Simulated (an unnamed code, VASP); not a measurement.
Two plane-wave programs on Pt

```
CELL_PARAMETERS angstrom
0.00000 1.96589 1.96589
1.96589 0.00000 1.96589
1.96589 1.96589 0.00000
ATOMIC_POSITIONS crystal
Pt 0.00000 0.00000 0.00000
```

Alike in both runs: task single point; functional revPBE; k mesh 22 × 22 × 22; occupations fermi-dirac, width 0.05 eV; collinear spin.

```csv
,VASP,unnamed code
version,VASP 6.6.1,unnamed code
potentials or method,"VASP PAW PBE potentials, release 64 (Pt)","plane waves (420 eV) with PAW, scalar-relativistic"
plane-wave cutoff (eV),520,420
valence electrons in the cell,10,18
```

The unnamed code gave:

* pressure (GPa): 10.9
* net moment per atom (μB): 0.00

Problem. Estimate VASP's values.

Solution. Pressure (GPa): 10.3; net moment per atom (μB): 0.00.

VASP's potentials were made for PBE, not for revPBE. The functional is the same, so the differences come from potentials, cutoffs and numerics. VASP's potentials hold 10 valence electrons a cell and the unnamed code's 18, so a difference there can come from the potentials and not from the codes. The unnamed code's warnings: seeded moment not kept.

Neither program's run includes spin-orbit coupling.
